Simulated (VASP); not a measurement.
# LiNbO3: single point with r2SCAN

Crystal: LiNbO3.

```
CELL_PARAMETERS angstrom
-5.13796 0.00000 0.00000
-2.56898 -4.44960 0.00000
-8.99117 -5.19106 9.25462
ATOMIC_POSITIONS crystal
Li 0.83778 0.83778 0.62549
Li 0.75443 0.75443 0.12549
Li 0.79610 0.79610 0.37549
Li 0.87945 0.87945 0.87549
Nb 0.33105 0.33105 0.20267
Nb 0.41440 0.41440 0.70267
Nb 0.45608 0.45608 0.95267
Nb 0.37273 0.37273 0.45267
O 0.60283 0.96055 0.79728
O 0.51948 0.87720 0.29728
O 0.34872 0.60283 0.79728
O 0.26537 0.51948 0.29728
O 0.96055 0.34872 0.79728
O 0.87720 0.26537 0.29728
O 0.47781 0.22370 0.04728
O 0.56116 0.30705 0.54728
O 0.22370 0.83552 0.04728
O 0.30705 0.91887 0.54728
O 0.83552 0.47781 0.04728
O 0.91887 0.56116 0.54728
```

This cell differs from its parent crystal: the part above a cut slid along it.

```yaml
Program: VASP 6.6.1
Task: single point
Functional: r2SCAN
Potentials_or_basis: VASP PAW PBE potentials, release 64 (Li_sv, Nb_sv, O)
Cutoff: 520 eV
k_mesh: 5 × 5 × 3
Occupations: gaussian, width 0.05 eV
Spin: no spin polarisation
Dipole_correction: no
Further_INCAR_settings: LREAL = Auto; ALGO = Normal; EDIFF = 1e-07; NBANDS = 84
```

```json
{"Largest force": "175.845 eV/Å", "Band gap on the k mesh": "2.04 eV (least direct gap 2.24 eV)"}
```

Forces on the atoms (eV/Å):
```
Li     0.037   -0.089    0.102
Li    -0.686    0.996    0.872
Li     0.067    0.002    0.093
Li     0.384    0.372   -0.814
Nb    -5.107   -5.696    2.915
Nb    -1.762    0.588    0.448
Nb    60.390  -87.076 -140.328
Nb     0.002   -0.039    0.390
O     -0.728   -0.959   -1.808
O      0.411    0.641   -0.192
O      0.886    0.939   -1.125
O      0.223    0.007    0.028
O      1.182   -0.047    1.704
O      0.311    0.519   -0.196
O    -56.535   86.915  136.183
O      0.191    0.020   -0.235
O      0.915    3.470    1.384
O      0.054   -0.021   -0.107
O     -0.172   -0.610    0.839
O     -0.065    0.069   -0.152
```

Levels at points of the mesh, in eV from the valence-band top:
```
           k point  band 65  band 66  band 67  band 68  band 69  band 70  band 71  band 72
(0.00, 0.00, 0.00)    -1.16    -0.59    -0.46     0.00     2.30     2.68     3.11     3.28
```

It took 2.6 h on 1 thread of Oxide Virtual Turin-like Processor, on a shared host, peak memory 0.71 GiB.

Caveat: the cell differs from its parent crystal (the part above a cut slid along it); atoms lie so close that the PAW spheres overlap strongly, which falsifies energies and pressures; the PAW data sets were made with another functional, which shifts forces and pressure a little. A k mesh can miss the band edges.
